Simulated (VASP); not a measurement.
# GaN (R3m) in VASP: further runs, part 3 of 3

VASP 6.6.1. Earlier steps stand in the parts before.

## (5) Single point, PBE

Input file INCAR:

```
SYSTEM = GaN
PREC = Accurate
ENCUT = 520
EDIFF = 1E-6
ISMEAR = 0
SIGMA = 0.05
LREAL = .False.
LASPH = .True.
NELM = 60
ALGO = Normal
ISIF = 2
LWAVE = .False.
LCHARG = .False.
GGA = PE
NBANDS = 16
```

Input file KPOINTS:

```
regular mesh
0
Gamma
  12 12 12
  0 0 0
```

Input file POSCAR:

```
GaN
1.0
   -0.2400838958      2.1607550620      2.1607550620
    2.1607550620     -0.2400838958      2.1607550620
    2.1607550620      2.1607550620     -0.2400838958
Ga N
1 1
Direct
    0.0000000000      0.0000000000      0.0000000000
    0.7500000000      0.7500000000      0.7500000000
```

Potentials or basis: VASP PAW PBE potentials, release 64 (Ga_d, N).

Started as:

```
$ cat potpaw_PBE.64/Ga_d/POTCAR potpaw_PBE.64/N/POTCAR > POTCAR
$ mpirun -np 1 vasp_std > vasp.out
```

OUTCAR:

```text
SYSTEM = GaN
   PREC = Accurate
   ENCUT = 520
   EDIFF = 1E-6
   ISMEAR = 0
   LREAL = .False.
   LASPH = .True.
   NELM = 60
   ISIF = 2
   GGA = PE

 ion  position               nearest neighbor table
   1  0.000  0.000  0.000-   2 1.77   2 2.05   2 2.05   2 2.05
   2  0.750  0.750  0.750-   1 1.77   1 2.05   1 2.05   1 2.05

  LATTYP: Found a trigonal (rhomboedric) cell.
 ALAT       =     3.0651859899
 COS(alpha) =     0.3865030675

  Lattice vectors:

 A1 = (  -0.2400838958,   2.1607550620,   2.1607550620)
 A2 = (   2.1607550620,  -0.2400838958,   2.1607550620)
 A3 = (   2.1607550620,   2.1607550620,  -0.2400838958)

Analysis of symmetry for initial positions (statically):
=====================================================================
 Subroutine PRICEL returns:
 Original cell was already a primitive cell.

 Routine SETGRP: Setting up the symmetry group for a
 trigonal (rhombohedral) supercell.

 Subroutine GETGRP returns: Found  6 space group operations
 (whereof  6 operations were pure point group operations)
 out of a pool of 12 trial point group operations.

The static configuration has the point symmetry C_3v.

Analysis of symmetry for dynamics (positions and initial velocities):
=====================================================================
 Subroutine PRICEL returns:
 Original cell was already a primitive cell.

 Routine SETGRP: Setting up the symmetry group for a
 trigonal (rhombohedral) supercell.

 Subroutine GETGRP returns: Found  6 space group operations
 (whereof  6 operations were pure point group operations)
 out of a pool of 12 trial point group operations.

The dynamic configuration has the point symmetry C_3v.

 Subroutine INISYM returns: Found  6 space group operations
 (whereof  6 operations are pure point group operations),
 and found     1 'primitive' translations

----------------------------------------------------------------------------------------

                                     Primitive cell

  volume of cell :      23.5255

  direct lattice vectors                    reciprocal lattice vectors
    -0.240083896  2.160755062  2.160755062    -0.196009913  0.220511152  0.220511152
     2.160755062 -0.240083896  2.160755062     0.220511152 -0.196009913  0.220511152
     2.160755062  2.160755062 -0.240083896     0.220511152  0.220511152 -0.196009913

  length of vectors
     3.065185990  3.065185990  3.065185990     0.368334389  0.368334389  0.368334389

  position of ions in fractional coordinates (direct lattice)
     0.000000000  0.000000000  0.000000000
     0.750000000  0.750000000  0.750000000

  ion indices of the primitive-cell ions
   primitive index   ion index
                 1           1
                 2           2

----------------------------------------------------------------------------------------

 KPOINTS: regular mesh

Automatic generation of k-mesh.
 Grid dimensions read from file:
 generate k-points for:   12   12   12

 Generating k-lattice:

  Cartesian coordinates                     Fractional coordinates (reciprocal lattice)
    -0.016334159  0.018375929  0.018375929     0.083333333  0.000000000  0.000000000
     0.018375929 -0.016334159  0.018375929     0.000000000  0.083333333  0.000000000
     0.018375929  0.018375929 -0.016334159     0.000000000  0.000000000  0.083333333

  Length of vectors
     0.030694532  0.030694532  0.030694532

  Shift w.r.t. Gamma in fractional coordinates (k-lattice)
     0.000000000  0.000000000  0.000000000

 Subroutine IBZKPT returns following result:
 ===========================================

 Found    189 irreducible k-points:

 Following reciprocal coordinates:
            Coordinates               Weight
  0.000000  0.000000  0.000000      1.000000
  0.083333  0.000000  0.000000      6.000000
  0.166667  0.000000  0.000000      6.000000
  0.250000 -0.000000 -0.000000      6.000000
  0.333333  0.000000  0.000000      6.000000
  0.416667 -0.000000 -0.000000      6.000000
[... 16 lines left out ...]
  0.500000  0.166667 -0.000000     12.000000
 -0.416667  0.166667 -0.000000     12.000000
 [... further k-points ...]
   k-points           NKPTS =    189   k-points in BZ     NKDIM =    189   number of bands    NBANDS=     16
   number of dos      NEDOS =    301   number of ions     NIONS =      2
   total plane-waves  NPLWV =  13824
   dimension x,y,z NGX =    24 NGY =   24 NGZ =   24
   dimension x,y,z NGXF=    48 NGYF=   48 NGZF=   48
   ions per type =               1   1
   NGX,Y,Z   is equivalent  to a cutoff of  13.02, 13.02, 13.02 a.u.
   NGXF,Y,Z  is equivalent  to a cutoff of  26.03, 26.03, 26.03 a.u.
 SYSTEM =  GaN
   PREC   = accura    normal or accurate (medium, high low for compatibility)
   ISTART =      0    job   : 0-new  1-cont  2-samecut
   ICHARG =      2    charge: 1-file 2-atom 10-const
   ISPIN  =      1    spin polarized calculation?
   LNONCOLLINEAR =      F non collinear calculations
   LSORBIT =      F    spin-orbit coupling
   LASPH  =      T    aspherical Exc in radial PAW
   ENCUT  =  520.0 eV  38.22 Ry    6.18 a.u.   5.70  5.70  5.70*2*pi/ulx,y,z
   NELM   =     60;   NELMIN=  2; NELMDL= -5     # of ELM steps
   EDIFF  = 0.1E-05   stopping-criterion for ELM
   LREAL  =      F    real-space projection
   EDIFFG = 0.1E-04   stopping-criterion for IOM
   NSW    =      0    number of steps for IOM
   IBRION =     -1    ionic relax: 0-MD 1-quasi-New 2-CG
   NFREE  =      0    steps in history (QN), initial steepest desc. (CG)
   ISIF   =      2    stress and relaxation
   ISYM   =      2    0-nonsym 1-usesym 2-fastsym
   POTIM  = 0.5000    time-step for ionic-motion
   TEBEG  =    0.0;   TEEND  =   0.0 temperature during run
   PSTRESS=    0.0 pullay stress
   NELECT =      18.0000    total number of electrons
   NUPDOWN=      -1.0000    fix difference up-down
   EMIN   =  10.00;   EMAX   =-10.00  energy-range for DOS
   EFERMI =   0.00;   METHOD = LEGACY
   ISMEAR =     0;   SIGMA  =   0.05  broadening in eV -4-tet -1-fermi 0-gaus
   EFERMI_NEDOS =   21; number of points for ismear=-14 and -15
   IALGO  =     38    algorithm
   IMIX   =      4    mixing-type and parameters
     AMIX     =   0.40;   BMIX     =  1.00
     AMIX_MAG =   1.60;   BMIX_MAG =  1.00
  volume/ion in A,a.u.               =      11.76        79.38
  Fermi-wavevector in a.u.,A,eV,Ry     =   1.497337  2.829557 30.504523  2.242019
  Thomas-Fermi vector in A             =   2.609238
   LORBIT       =      0    0 simple, 1 ext, 2 COOP (PROOUT), +10 PAW based schemes
   GGA     = PE    functional components
   LHFCALC =     F    Hartree Fock is set to
   AEXX    =    0.0000 exact exchange contribution
   IVDW    =     0    specifies the selected vdW correction
   LEPSILON=     F    determine dielectric tensor
   LRPA    =     F    only Hartree local field effects (RPA)
 non-spin polarized calculation
 Gauss-broadening in eV      SIGMA  =   0.05
  energy-cutoff  :      520.00
  volume of cell :       23.53
 maximum number of plane-waves:       649
   NGX = 11   NGY = 11   NGZ = 11

 number of electron      18.0000008 magnetization

 Free energy of the ion-electron system (eV)
  ---------------------------------------------------
  ext. energy  EPLUGINS =         0.00000000
  ---------------------------------------------------
  free energy    TOTEN  =       -11.65042328 eV

  energy without entropy =      -11.65042328  energy(sigma->0) =      -11.65042328

 E-fermi :   5.4049     XC(G=0): -11.5126

 val. band max:        5.1972242255   @ k =   0.0000   0.0000   0.0000
 cond. band min:       6.1212647595   @ k =   0.0000   0.0000   0.0000
 fundamental gap:      0.9240405340
 Fermi energy:         5.4049334986

 k-point     1 :       0.0000    0.0000    0.0000
  band No.  band energies     occupation
      1     -10.9110      2.00000
      2      -8.5162      2.00000
      3      -8.5162      2.00000
      4      -8.4361      2.00000
      5      -8.1922      2.00000
      6      -8.1922      2.00000
[... 8 lines left out ...]
     15      23.0680      0.00000
     16      23.0680      0.00000
[... 419 lines left out ...]
 k-point    24 :      -0.4167    0.1667   -0.0000
  band No.  band energies     occupation
      1     -10.1058      2.00000
      2      -8.4381      2.00000
      3      -8.3726      2.00000
      4      -8.2170      2.00000
      5      -8.1725      2.00000
      6      -6.9131      2.00000
[... 8 lines left out ...]
     15      23.6281      0.00000
     16      24.8430      0.00000

 [... further k-points ...]
[... 5 lines left out ...]
  --------------------------------------------------------------------------------------
  -------------------------------------------------------------------------------------
  Total        1.1194967      1.1194967      1.1194967      3.2627050      3.2627050      3.2627050
  in kB       76.2421954     76.2421954     76.2421954    222.2032365    222.2032365    222.2032365
  external PRESSURE =      76.2421954 kB  Pullay stress =       0.0000000 kB

 VOLUME and BASIS-vectors are now :
 -----------------------------------------------------------------------------
  energy-cutoff  :      520.00
  volume of cell :       23.53
      direct lattice vectors                 reciprocal lattice vectors
    -0.240083896  2.160755062  2.160755062    -0.196009913  0.220511152  0.220511152
     2.160755062 -0.240083896  2.160755062     0.220511152 -0.196009913  0.220511152
     2.160755062  2.160755062 -0.240083896     0.220511152  0.220511152 -0.196009913

 POSITION                                       TOTAL-FORCE (eV/Angst)
 -----------------------------------------------------------------------------------
      0.00000      0.00000      0.00000         1.572928      1.572928      1.572928
      3.06107      3.06107      3.06107        -1.572928     -1.572928     -1.572928
 -----------------------------------------------------------------------------------
    total drift:                               -0.000067     -0.000067     -0.000067

  FREE ENERGIE OF THE ION-ELECTRON SYSTEM (eV)
  ---------------------------------------------------
  free  energy   TOTEN  =       -11.6504232797 eV

  energy  without entropy=      -11.6504232797  energy(sigma->0) =      -11.65042328
```

OSZICAR:

```text
N       E                     dE             d eps       ncg     rms          rms(c)
DAV:   1     0.826167924558E+02    0.82617E+02   -0.94208E+03  6712   0.199E+03
DAV:   2    -0.785320218998E+01   -0.90470E+02   -0.83820E+02  7008   0.327E+02
DAV:   3    -0.136948700871E+02   -0.58417E+01   -0.58205E+01  7056   0.709E+01
DAV:   4    -0.137608750850E+02   -0.66005E-01   -0.65998E-01  7376   0.816E+00
DAV:   5    -0.137617676744E+02   -0.89259E-03   -0.89258E-03  7296   0.845E-01    0.789E+00
DAV:   6    -0.116600546631E+02    0.21017E+01   -0.53332E+00  9120   0.416E+01    0.279E+00
DAV:   7    -0.116612261985E+02   -0.11715E-02   -0.34094E-01  6608   0.715E+00    0.181E+00
DAV:   8    -0.116538066781E+02    0.74195E-02   -0.69716E-02  6936   0.321E+00    0.720E-01
DAV:   9    -0.116501104382E+02    0.36962E-02   -0.12879E-02  8776   0.247E+00    0.226E-01
DAV:  10    -0.116504728363E+02   -0.36240E-03   -0.13079E-03  6416   0.418E-01    0.973E-02
DAV:  11    -0.116504199438E+02    0.52893E-04   -0.13359E-04  8672   0.178E-01    0.841E-03
DAV:  12    -0.116504233241E+02   -0.33804E-05   -0.16597E-05  7128   0.423E-02    0.198E-03
DAV:  13    -0.116504232797E+02    0.44442E-07   -0.73215E-07  4928   0.198E-02
   1 F= -.11650423E+02 E0= -.11650423E+02  d E =-.522540E-12
```

stdout:

```text
POSCAR found type information on POSCAR GaN
 POSCAR found :  2 types and       2 ions
 scaLAPACK will be used
 LDA part: xc-table for (Slater+PW92), standard interpolation
 POSCAR, INCAR and KPOINTS ok, starting setup
 FFT: planning ... GRIDC
 FFT: planning ... GRID_SOFT
 FFT: planning ... GRID
 WAVECAR not read
 entering main loop
```

Run time: 49 s. Hardware: 1 thread of Intel Xeon Platinum 8259CL at 2.50GHz (Skylake/Cascade Lake), shared host; peak memory 0.19 GiB.

Results:

- Free energy: -11.6504 eV
- Pressure: 7.6 GPa
- Largest force: 2.724 eV/Å
- Band gap on the k mesh: 0.92 eV, direct

Forces in eV/Å, atoms in the order of the input:
```
Ga   1.573  1.573  1.573
N   -1.573 -1.573 -1.573
```

Caveat: forces of over 1 eV/Å act on the atoms, so gaps and moduli don't describe the material at rest.

## (6) Single point, PBE

Input file INCAR:

```
ALGO     = Normal         # electronic algorithm
EDIFF    = 1E-6           # SCF threshold, eV
ENCUT    = 520            # plane-wave cutoff, eV
GGA      = PE             # functional
ISIF     = 2              # what is computed and relaxed
ISMEAR   = 0              # smearing method
LASPH    = T              # aspherical terms in the spheres
LCHARG   = F              # write CHGCAR
LREAL    = F              # projectors in reciprocal space
LWAVE    = F              # write WAVECAR
NBANDS   = 16             # bands
NELM     = 60             # most SCF steps
PREC     = Accurate       # precision mode
SIGMA    = 0.05           # smearing width, eV
```

Input file KPOINTS:

```
k-points
0
Gamma
  12 12 12
```

Input file POSCAR:

```
GaN
1.0
    0.2853520473      2.4254924021      2.4254924021
    2.4254924021      0.2853520473      2.4254924021
    2.4254924021      2.4254924021      0.2853520473
Ga N
1 1
Direct
    0.0000000000      0.0000000000      0.0000000000
    0.7500000000      0.7500000000      0.7500000000
```

Potentials or basis: VASP PAW PBE potentials, release 64 (Ga_d, N).

Started as:

```
$ cat potpaw_PBE.64/Ga_d/POTCAR potpaw_PBE.64/N/POTCAR > POTCAR
$ mpirun -np 1 vasp_std > vasp.out
```

Wall time 1.7 min (1 thread of Intel Xeon Platinum 8259CL at 2.50GHz (Skylake/Cascade Lake), shared host); peak memory 0.21 GiB.

It converged, with:

```yaml
Free_energy: -11.6392 eV
Pressure: 7.8 GPa
Largest_force: 0.436 eV/Å
Band_gap_on_the_k_mesh: 0.39 eV, direct
```

Forces on the atoms (eV/Å):
```
Ga  -0.252 -0.252 -0.252
N    0.252  0.252  0.252
```

Stress tensor (GPa, compression positive):
```
  7.79 -18.25 -18.25
-18.25   7.79 -18.25
-18.25 -18.25   7.79
```

Levels at points of the mesh, in eV from the valence-band top:
```csv
k point,band 6,band 7,band 8,band 9,band 10,band 11,band 12,band 13
"(0.00, 0.00, 0.00)",-13.52,-1.05,0.00,0.00,0.39,8.36,11.42,11.42
"(0.50, 0.00, 0.00)",-11.97,-7.11,-1.57,-1.32,3.36,7.54,9.67,10.63
"(0.50, 0.50, 0.00)",-11.75,-6.36,-3.41,-2.22,2.65,6.68,10.21,13.82
"(0.50, 0.50, 0.50)",-12.87,-7.38,-0.47,-0.47,5.39,7.45,11.65,11.65
```

## (7) Summary

```tsv
cell	gap on the mesh (eV)	pressure (GPa)	largest force (eV/Å)
a = 2.950 Å, angles 75.3°, 2 atoms	0.36	36.9	10.88
a = 3.694 Å, angles 45.7°, 2 atoms	none	24.2	0.08
a = 2.887 Å, angles 82.7°, 2 atoms	none	89.2	27.08
a = 3.065 Å, angles 67.3°, 2 atoms	0.92	7.6	2.72
a = 3.442 Å, angles 52.2°, 2 atoms	0.39	7.8	0.44
```

Alike in all rows: task single point; level PBE; potentials or basis VASP PAW PBE potentials, release 64 (Ga_d, N); no spin polarisation; k mesh 12 × 12 × 12; cutoff (eV) 520; smearing gaussian 0.05 eV.

Caveats: forces of over 1 eV/Å act on the atoms, so gaps and moduli don't describe the material at rest (some runs).

Absolute energies hang on the potentials; compare differences alone.
